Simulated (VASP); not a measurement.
# GeW (F-43m) in VASP: further runs, part 2 of 2

VASP 6.6.1.

## (4) Single point, PBE

This run uses another cell than the first one, of 23.17 Å³/atom.

INCAR reads:

```
SYSTEM = GeW
PREC = Accurate
ENCUT = 500
EDIFF = 1E-6
ISMEAR = 0
SIGMA = 0.1
LREAL = .False.
LASPH = .True.
NELM = 120
ALGO = Normal
ISIF = 2
LWAVE = .False.
LCHARG = .False.
GGA = PE
NBANDS = 21
GGA_COMPAT = .False.
```

KPOINTS reads:

```
regular mesh
0
Gamma
  6 6 6
  0 0 0
```

POSCAR reads:

```
GeW
1.0
    0.0000000000      2.8508893922      2.8508893922
    2.8508893922      0.0000000000      2.8508893922
    2.8508893922      2.8508893922      0.0000000000
Ge W
1 1
Direct
    0.7500000000      0.7500000000      0.7500000000
    0.0000000000      0.0000000000      0.0000000000
```

Potentials or basis: VASP PAW PBE potentials, release 64 (Ge_d, W_sv).

The run is started by

```bash
$ cat potpaw_PBE.64/Ge_d/POTCAR potpaw_PBE.64/W_sv/POTCAR > POTCAR
$ mpirun -np 1 vasp_std > vasp.out
```

OUTCAR:

```text
SYSTEM = GeW
   PREC = Accurate
   ENCUT = 500
   EDIFF = 1E-6
   ISMEAR = 0
   LREAL = .False.
   LASPH = .True.
   NELM = 120
   ISIF = 2
   GGA = PE

 ion  position               nearest neighbor table
   1  0.750  0.750  0.750-   2 2.47   2 2.47   2 2.47   2 2.47
   2  0.000  0.000  0.000-   1 2.47   1 2.47   1 2.47   1 2.47

  LATTYP: Found a face centered cubic cell.
 ALAT       =     5.7017787844

  Lattice vectors:

 A1 = (   0.0000000000,   2.8508893922,   2.8508893922)
 A2 = (   2.8508893922,   0.0000000000,   2.8508893922)
 A3 = (   2.8508893922,   2.8508893922,   0.0000000000)

Analysis of symmetry for initial positions (statically):
=====================================================================
 Subroutine PRICEL returns:
 Original cell was already a primitive cell.

 Routine SETGRP: Setting up the symmetry group for a
 face centered cubic supercell.

 Subroutine GETGRP returns: Found 24 space group operations
 (whereof 24 operations were pure point group operations)
 out of a pool of 48 trial point group operations.

The static configuration has the point symmetry T_d .

Analysis of symmetry for dynamics (positions and initial velocities):
=====================================================================
 Subroutine PRICEL returns:
 Original cell was already a primitive cell.

 Routine SETGRP: Setting up the symmetry group for a
 face centered cubic supercell.

 Subroutine GETGRP returns: Found 24 space group operations
 (whereof 24 operations were pure point group operations)
 out of a pool of 48 trial point group operations.

The dynamic configuration has the point symmetry T_d .

 Subroutine INISYM returns: Found 24 space group operations
 (whereof 24 operations are pure point group operations),
 and found     1 'primitive' translations

----------------------------------------------------------------------------------------

                                     Primitive cell

  volume of cell :      46.3416

  direct lattice vectors                    reciprocal lattice vectors
     0.000000000  2.850889392  2.850889392    -0.175383865  0.175383865  0.175383865
     2.850889392  0.000000000  2.850889392     0.175383865 -0.175383865  0.175383865
     2.850889392  2.850889392  0.000000000     0.175383865  0.175383865 -0.175383865

  length of vectors
     4.031766443  4.031766443  4.031766443     0.303773765  0.303773765  0.303773765

  position of ions in fractional coordinates (direct lattice)
     0.750000000  0.750000000  0.750000000
     0.000000000  0.000000000  0.000000000

  ion indices of the primitive-cell ions
   primitive index   ion index
                 1           1
                 2           2

----------------------------------------------------------------------------------------

 KPOINTS: regular mesh

Automatic generation of k-mesh.
 Grid dimensions read from file:
 generate k-points for:    6    6    6

 Generating k-lattice:

  Cartesian coordinates                     Fractional coordinates (reciprocal lattice)
    -0.029230644  0.029230644  0.029230644     0.166666667  0.000000000  0.000000000
     0.029230644 -0.029230644  0.029230644     0.000000000  0.166666667  0.000000000
     0.029230644  0.029230644 -0.029230644     0.000000000  0.000000000  0.166666667

  Length of vectors
     0.050628961  0.050628961  0.050628961

  Shift w.r.t. Gamma in fractional coordinates (k-lattice)
     0.000000000  0.000000000  0.000000000

 Subroutine IBZKPT returns following result:
 ===========================================

 Found     16 irreducible k-points:

 Following reciprocal coordinates:
            Coordinates               Weight
  0.000000  0.000000  0.000000      1.000000
  0.166667  0.000000  0.000000      8.000000
  0.333333  0.000000  0.000000      8.000000
  0.500000  0.000000  0.000000      4.000000
  0.166667  0.166667  0.000000      6.000000
  0.333333  0.166667  0.000000     24.000000
[... 8 lines left out ...]
 -0.333333  0.333333  0.166667     24.000000
 -0.333333  0.500000  0.166667     12.000000
   k-points           NKPTS =     16   k-points in BZ     NKDIM =     16   number of bands    NBANDS=     21
   number of dos      NEDOS =    301   number of ions     NIONS =      2
   total plane-waves  NPLWV =  27000
   dimension x,y,z NGX =    30 NGY =   30 NGZ =   30
   dimension x,y,z NGXF=    60 NGYF=   60 NGZF=   60
   ions per type =               1   1
   NGX,Y,Z   is equivalent  to a cutoff of  12.37, 12.37, 12.37 a.u.
   NGXF,Y,Z  is equivalent  to a cutoff of  24.74, 24.74, 24.74 a.u.
 SYSTEM =  GeW
   PREC   = accura    normal or accurate (medium, high low for compatibility)
   ISTART =      0    job   : 0-new  1-cont  2-samecut
   ICHARG =      2    charge: 1-file 2-atom 10-const
   ISPIN  =      1    spin polarized calculation?
   LNONCOLLINEAR =      F non collinear calculations
   LSORBIT =      F    spin-orbit coupling
   LASPH  =      T    aspherical Exc in radial PAW
   ENCUT  =  500.0 eV  36.75 Ry    6.06 a.u.   7.35  7.35  7.35*2*pi/ulx,y,z
   NELM   =    120;   NELMIN=  2; NELMDL= -5     # of ELM steps
   EDIFF  = 0.1E-05   stopping-criterion for ELM
   LREAL  =      F    real-space projection
   EDIFFG = 0.1E-04   stopping-criterion for IOM
   NSW    =      0    number of steps for IOM
   IBRION =     -1    ionic relax: 0-MD 1-quasi-New 2-CG
   NFREE  =      0    steps in history (QN), initial steepest desc. (CG)
   ISIF   =      2    stress and relaxation
   ISYM   =      2    0-nonsym 1-usesym 2-fastsym
   POTIM  = 0.5000    time-step for ionic-motion
   TEBEG  =    0.0;   TEEND  =   0.0 temperature during run
   PSTRESS=    0.0 pullay stress
   NELECT =      28.0000    total number of electrons
   NUPDOWN=      -1.0000    fix difference up-down
   EMIN   =  10.00;   EMAX   =-10.00  energy-range for DOS
   EFERMI =   0.00;   METHOD = LEGACY
   ISMEAR =     0;   SIGMA  =   0.10  broadening in eV -4-tet -1-fermi 0-gaus
   EFERMI_NEDOS =   21; number of points for ismear=-14 and -15
   IALGO  =     38    algorithm
   IMIX   =      4    mixing-type and parameters
     AMIX     =   0.40;   BMIX     =  1.00
     AMIX_MAG =   1.60;   BMIX_MAG =  1.00
  volume/ion in A,a.u.               =      23.17       156.36
  Fermi-wavevector in a.u.,A,eV,Ry     =   1.384003  2.615387 26.061487  1.915465
  Thomas-Fermi vector in A             =   2.508548
   LORBIT       =      0    0 simple, 1 ext, 2 COOP (PROOUT), +10 PAW based schemes
   GGA     = PE    functional components
   LHFCALC =     F    Hartree Fock is set to
   AEXX    =    0.0000 exact exchange contribution
   IVDW    =     0    specifies the selected vdW correction
   LEPSILON=     F    determine dielectric tensor
   LRPA    =     F    only Hartree local field effects (RPA)
 non-spin polarized calculation
 Gauss-broadening in eV      SIGMA  =   0.10
  energy-cutoff  :      500.00
  volume of cell :       46.34
 maximum number of plane-waves:      1243
 NGX is ok and might be reduce to    30

 number of electron      28.0000001 magnetization

 Free energy of the ion-electron system (eV)
  ---------------------------------------------------
  ext. energy  EPLUGINS =         0.00000000
  ---------------------------------------------------
  free energy    TOTEN  =       -14.21780557 eV

  energy without entropy =      -14.20233280  energy(sigma->0) =      -14.21006918

 E-fermi :   5.1445     XC(G=0): -10.5799

 val. band max:        5.1028600689   @ k =   0.0000   0.0000   0.0000
 cond. band min:       5.1481394727   @ k =  -0.3333   0.3333   0.0000
 fundamental gap:      0.0452794038
 Fermi energy:         5.1444733158

 k-point     1 :       0.0000    0.0000    0.0000
  band No.  band energies     occupation
      1     -69.0026      2.00000
      2     -33.2131      2.00000
      3     -33.2131      2.00000
      4     -33.2131      2.00000
      5     -18.4461      2.00000
      6     -18.4461      2.00000
[... 13 lines left out ...]
     20      13.7855      0.00000
     21      13.7855      0.00000
[... 337 lines left out ...]
 k-point    16 :      -0.3333    0.5000    0.1667
  band No.  band energies     occupation
      1     -69.0018      2.00000
      2     -33.2352      2.00000
      3     -33.2261      2.00000
      4     -33.2222      2.00000
      5     -18.4632      2.00000
      6     -18.4561      2.00000
[... 13 lines left out ...]
     20      14.1268      0.00000
     21      16.0851      0.00000

------------------------ aborting loop because EDIFF is reached ----------------------------------------

  FORCE on cell =-STRESS in cart. coord.  units (eV):
  Direction    XX          YY          ZZ          XY          YZ          ZX
  --------------------------------------------------------------------------------------
  -------------------------------------------------------------------------------------
  Total        0.0775568      0.0775568      0.0775568     -0.0000000     -0.0000000      0.0000000
  in kB        2.6813876      2.6813876      2.6813876     -0.0000000     -0.0000000      0.0000000
  external PRESSURE =       2.6813876 kB  Pullay stress =       0.0000000 kB

 VOLUME and BASIS-vectors are now :
 -----------------------------------------------------------------------------
  energy-cutoff  :      500.00
  volume of cell :       46.34
      direct lattice vectors                 reciprocal lattice vectors
     0.000000000  2.850889392  2.850889392    -0.175383865  0.175383865  0.175383865
     2.850889392  0.000000000  2.850889392     0.175383865 -0.175383865  0.175383865
     2.850889392  2.850889392  0.000000000     0.175383865  0.175383865 -0.175383865

 POSITION                                       TOTAL-FORCE (eV/Angst)
 -----------------------------------------------------------------------------------
      4.27633      4.27633      4.27633         0.000000      0.000000      0.000000
      0.00000      0.00000      0.00000        -0.000000     -0.000000     -0.000000
 -----------------------------------------------------------------------------------
    total drift:                                0.000002      0.000002      0.000002

  FREE ENERGIE OF THE ION-ELECTRON SYSTEM (eV)
  ---------------------------------------------------
  free  energy   TOTEN  =       -14.2178055660 eV

  energy  without entropy=      -14.2023328021  energy(sigma->0) =      -14.21006918
```

OSZICAR:

```text
N       E                     dE             d eps       ncg     rms          rms(c)
DAV:   1     0.239541953950E+03    0.23954E+03   -0.13994E+04   768   0.272E+03
DAV:   2     0.862700853329E+01   -0.23091E+03   -0.22386E+03   677   0.636E+02
DAV:   3    -0.146444474108E+02   -0.23271E+02   -0.22829E+02   788   0.127E+02
DAV:   4    -0.153349878208E+02   -0.69054E+00   -0.68883E+00   767   0.231E+01
DAV:   5    -0.153458569697E+02   -0.10869E-01   -0.10868E-01   773   0.345E+00    0.138E+01
DAV:   6    -0.142488926759E+02    0.10970E+01   -0.34114E+00   894   0.147E+01    0.286E+00
DAV:   7    -0.142267818560E+02    0.22111E-01   -0.14563E-01   786   0.446E+00    0.208E+00
DAV:   8    -0.142181878006E+02    0.85941E-02   -0.25903E-02   927   0.225E+00    0.161E-01
DAV:   9    -0.142177647993E+02    0.42300E-03   -0.22281E-03   802   0.698E-01    0.648E-02
DAV:  10    -0.142177998603E+02   -0.35061E-04   -0.21272E-04   917   0.188E-01    0.186E-02
DAV:  11    -0.142178045664E+02   -0.47060E-05   -0.37005E-05   874   0.785E-02    0.128E-02
DAV:  12    -0.142178055660E+02   -0.99965E-06   -0.28512E-06   634   0.125E-02
   1 F= -.14217806E+02 E0= -.14210069E+02  d E =-.154728E-01
```

It took 15 s on 1 thread of Intel Xeon 8481C, shared host; peak memory 0.17 GiB.

Results:

```
Free energy            : -14.2178 eV
Pressure               : 0.3 GPa
Band gap on the k mesh : zero (bands 14 and 15 overlap by 0.46 eV)
```

Caveat: spin-orbit coupling is left out, which moves the levels of the heavy elements.

## (5) The runs side by side

```tsv
task	cell	gap on the mesh (eV)	pressure (GPa)
single point	a = 3.783 Å, angles 60.0°, 2 atoms	none	30.6
relaxation of cell and atoms	relaxed from a = 3.783 Å, angles 60.0°, 2 atoms	none	0.1
single point	a = 4.032 Å, angles 60.0°, 2 atoms	none	0.3
```

Alike in all rows: level PBE; potentials or basis VASP PAW PBE potentials, release 64 (Ge_d, W_sv); no spin polarisation; k mesh 6 × 6 × 6; cutoff (eV) 500; smearing gaussian 0.1 eV.

Caveats: spin-orbit coupling is left out, which moves the levels of the heavy elements; the cell stands under pressure (at least some runs); the volume moved by over 15 % at a fixed basis, so the end points are rough (at least some runs).

Total energies depend on the potentials used, so only differences within one code and one set of settings carry meaning.

The gap in the log of VASP goes by the Fermi energy; the results here count the filled bands.